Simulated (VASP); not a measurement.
# BP (F-43m) in VASP: relaxation of cell and atoms with LDA

Aim: the relaxation of cell and atoms of BP with LDA.

Everything below comes from runs of VASP 6.6.1. Logs are shortened: lines on timing, memory, paths and dates and some standing lists are left out, and cuts for length are marked.

### Step 1. The cell of the first run

Symmetry: F-43m, No. 216, cubic system. The conventional cell has a = 4.540 Å, b = 4.540 Å, c = 4.540 Å, α = 90.00°, β = 90.00°, γ = 90.00°. B (site symmetry -43m) has 4 P at 1.97 Å within 2.6 Å. P (site symmetry -43m) has 4 B at 1.97 Å within 2.6 Å.

### Step 2. Relaxation of cell and atoms, LDA

INCAR

```
ALGO = Normal ; EDIFF = 1E-7
EDIFFG = -0.002 ; ENCUT = 500
GGA_COMPAT = False ; IBRION = 2
ISIF = 3 ; ISMEAR = 0
LASPH = True ; LCHARG = False
LREAL = False ; LWAVE = False
NELM = 120 ; NELMIN = 4
NSW = 80 ; PREC = Accurate
SIGMA = 0.01
```

KPOINTS

```
k-points
0
Gamma
  8 8 8
```

POSCAR

```
BP
1.0
    0.0000000000      2.2700000000      2.2700000000
    2.2700000000      0.0000000000      2.2700000000
    2.2700000000      2.2700000000      0.0000000000
B P
1 1
Direct
    0.0000000000      0.0000000000      0.0000000000
    0.2500000000      0.2500000000      0.2500000000
```

Potentials or basis: VASP PAW LDA potentials, release 64 (B, P).

On the command line:

```console
cat potpaw_LDA.64/B/POTCAR potpaw_LDA.64/P/POTCAR > POTCAR
mpirun -np 1 vasp_std > vasp.out
```

OUTCAR:

```text
EDIFF = 1E-7
   EDIFFG = -0.002
   ENCUT = 500
   IBRION = 2
   ISIF = 3
   ISMEAR = 0
   LASPH = True
   LREAL = False
   NELM = 120
   NELMIN = 4
   NSW = 80
   PREC = Accurate

 ion  position               nearest neighbor table
   1  0.000  0.000  0.000-   2 1.97   2 1.97   2 1.97   2 1.97
   2  0.250  0.250  0.250-   1 1.97   1 1.97   1 1.97   1 1.97

  LATTYP: Found a face centered cubic cell.
 ALAT       =     4.5400000000

  Lattice vectors:

 A1 = (   0.0000000000,   2.2700000000,   2.2700000000)
 A2 = (   2.2700000000,   0.0000000000,   2.2700000000)
 A3 = (   2.2700000000,   2.2700000000,   0.0000000000)

Analysis of symmetry for initial positions (statically):
=====================================================================
 Subroutine PRICEL returns:
 Original cell was already a primitive cell.

 Routine SETGRP: Setting up the symmetry group for a
 face centered cubic supercell.

 Subroutine GETGRP returns: Found 24 space group operations
 (whereof 24 operations were pure point group operations)
 out of a pool of 48 trial point group operations.

The static configuration has the point symmetry T_d .

Analysis of symmetry for dynamics (positions and initial velocities):
=====================================================================
 Subroutine PRICEL returns:
 Original cell was already a primitive cell.

 Routine SETGRP: Setting up the symmetry group for a
 face centered cubic supercell.

 Subroutine GETGRP returns: Found 24 space group operations
 (whereof 24 operations were pure point group operations)
 out of a pool of 48 trial point group operations.

The dynamic configuration has the point symmetry T_d .

 Subroutine INISYM returns: Found 24 space group operations
 (whereof 24 operations are pure point group operations),
 and found     1 'primitive' translations

----------------------------------------------------------------------------------------

                                     Primitive cell

  volume of cell :      23.3942

  direct lattice vectors                    reciprocal lattice vectors
     0.000000000  2.270000000  2.270000000    -0.220264317  0.220264317  0.220264317
     2.270000000  0.000000000  2.270000000     0.220264317 -0.220264317  0.220264317
     2.270000000  2.270000000  0.000000000     0.220264317  0.220264317 -0.220264317

  length of vectors
     3.210264787  3.210264787  3.210264787     0.381508988  0.381508988  0.381508988

  position of ions in fractional coordinates (direct lattice)
     0.000000000  0.000000000  0.000000000
     0.250000000  0.250000000  0.250000000
[... 94 lines left out ...]
   IALGO  =     38    algorithm
   IMIX   =      4    mixing-type and parameters
     AMIX     =   0.40;   BMIX     =  1.00
     AMIX_MAG =   1.60;   BMIX_MAG =  1.00
  volume/ion in A,a.u.               =      11.70        78.94
  Fermi-wavevector in a.u.,A,eV,Ry     =   1.144816  2.163388 17.831841  1.310603
  Thomas-Fermi vector in A             =   2.281507
   LORBIT       =      0    0 simple, 1 ext, 2 COOP (PROOUT), +10 PAW based schemes
   GGA     = CA    functional components
   LHFCALC =     F    Hartree Fock is set to
   AEXX    =    0.0000 exact exchange contribution
   IVDW    =     0    specifies the selected vdW correction
   LEPSILON=     F    determine dielectric tensor
   LRPA    =     F    only Hartree local field effects (RPA)
 conjugate gradient relaxation of ions
 non-spin polarized calculation
 Gauss-broadening in eV      SIGMA  =   0.01
  energy-cutoff  :      500.00
  volume of cell :       23.39
 maximum number of plane-waves:       609
   NGX = 11   NGY = 11   NGZ = 11

--------------------------------------- Ionic step        1  -------------------------------------------

 number of electron       8.0000000 magnetization

 Free energy of the ion-electron system (eV)
  ---------------------------------------------------
  ext. energy  EPLUGINS =         0.00000000
  ---------------------------------------------------
  free energy    TOTEN  =       -14.38385726 eV

  energy without entropy =      -14.38385726  energy(sigma->0) =      -14.38385726

------------------------ aborting loop because EDIFF is reached ----------------------------------------

  FORCE on cell =-STRESS in cart. coord.  units (eV):
  Direction    XX          YY          ZZ          XY          YZ          ZX
  --------------------------------------------------------------------------------------
  -------------------------------------------------------------------------------------
  Total       -0.8036354     -0.8036354     -0.8036354      0.0000000     -0.0000000      0.0000000
  in kB      -55.0379244    -55.0379244    -55.0379244      0.0000000     -0.0000000      0.0000000
  external PRESSURE =     -55.0379244 kB  Pullay stress =       0.0000000 kB
[... 59 lines left out ...]
--------------------------------------- Ionic step        3  -------------------------------------------

 number of electron       8.0000001 magnetization

 Free energy of the ion-electron system (eV)
  ---------------------------------------------------
  ext. energy  EPLUGINS =         0.00000000
  ---------------------------------------------------
  free energy    TOTEN  =       -14.39741610 eV

  energy without entropy =      -14.39741610  energy(sigma->0) =      -14.39741610

 E-fermi :   7.8743     XC(G=0): -11.2203

 val. band max:        7.7928853864   @ k =   0.0000   0.0000   0.0000
 cond. band min:       8.9768603752   @ k =   0.3750   0.3750   0.0000
 fundamental gap:      1.1839749888
 Fermi energy:         7.8742990958

 k-point     1 :       0.0000    0.0000    0.0000
  band No.  band energies     occupation
      1      -7.8824      2.00000
      2       7.7929      2.00000
      3       7.7929      2.00000
      4       7.7929      2.00000
      5      11.2223      0.00000
      6      11.2223      0.00000
      7      11.2223      0.00000
      8      15.6544      0.00000
[... 243 lines left out ...]
 k-point    24 :      -0.3750    0.2500    0.1250
  band No.  band energies     occupation
      1      -3.7538      2.00000
      2      -0.8172      2.00000
      3       3.1912      2.00000
      4       4.5844      2.00000
      5      11.9136      0.00000
      6      13.0794      0.00000
      7      16.2564      0.00000
      8      17.6771      0.00000

 [... further k-points ...]

------------------------ aborting loop because EDIFF is reached ----------------------------------------

  FORCE on cell =-STRESS in cart. coord.  units (eV):
  Direction    XX          YY          ZZ          XY          YZ          ZX
  --------------------------------------------------------------------------------------
  -------------------------------------------------------------------------------------
  Total       -0.0022731     -0.0022731     -0.0022731      0.0000000      0.0000000     -0.0000000
  in kB       -0.1609506     -0.1609506     -0.1609506      0.0000000      0.0000000     -0.0000000
  external PRESSURE =      -0.1609506 kB  Pullay stress =       0.0000000 kB
[... 17 lines left out ...]
  FREE ENERGIE OF THE ION-ELECTRON SYSTEM (eV)
  ---------------------------------------------------
  free  energy   TOTEN  =       -14.3974161023 eV

  energy  without entropy=      -14.3974161023  energy(sigma->0) =      -14.39741610

 reached required accuracy - stopping structural energy minimisation
```

OSZICAR:

```text
N       E                     dE             d eps       ncg     rms          rms(c)
DAV:   1     0.877093389119E+01    0.87709E+01   -0.37864E+03   464   0.849E+02
DAV:   2    -0.149526097331E+02   -0.23724E+02   -0.22560E+02   744   0.108E+02
DAV:   3    -0.152059538144E+02   -0.25334E+00   -0.25334E+00   544   0.151E+01
[... 23 lines left out ...]
DAV:   3    -0.143975330875E+02    0.12513E-02   -0.26872E-03   568   0.300E-01    0.692E-02
DAV:   4    -0.143974361183E+02    0.96969E-04   -0.10712E-04   592   0.753E-02    0.568E-02
DAV:   5    -0.143974166073E+02    0.19511E-04   -0.23337E-05   616   0.332E-02    0.284E-02
DAV:   6    -0.143974161069E+02    0.50039E-06   -0.48695E-07   552   0.590E-03    0.321E-03
DAV:   7    -0.143974161023E+02    0.46286E-08   -0.43696E-08   280   0.132E-03
   3 F= -.14397416E+02 E0= -.14397416E+02  d E =-.135588E-01
```

Wall time 10 s (1 thread of Intel Xeon 8481C, shared host); peak memory 0.12 GiB.

Results:

- Free energy: -14.3974 eV
- Relaxed volume: 11.31 Å³/atom
- Relaxed cell: a = 3.175 Å, b = 3.175 Å, c = 3.175 Å, α = 60.00°, β = 60.00°, γ = 60.00°
- Space group after relaxing (to 0.1 Å): F-43m (No. 216)
- Energy gained by relaxing: 6.8 meV/atom
- Ionic steps: 3
- Pressure after relaxing: 0.0 GPa
- Band gap on the k mesh: 1.18 eV (least direct gap 3.43 eV)

The path:
```csv
step,energy change (eV),largest force (eV/Å),pressure (GPa),volume (Å³)
1,0.0000,0.0000,-5.50,23.39
2,-0.0055,0.0000,4.65,22.06
3,-0.0136,0.0000,-0.02,22.63
```

Final structure:
```
CELL_PARAMETERS angstrom
0.00000 2.24492 2.24492
2.24492 0.00000 2.24492
2.24492 2.24492 0.00000
ATOMIC_POSITIONS crystal
B 0.00000 0.00000 0.00000
P 0.25000 0.25000 0.25000
```

A k mesh can miss the band edges.
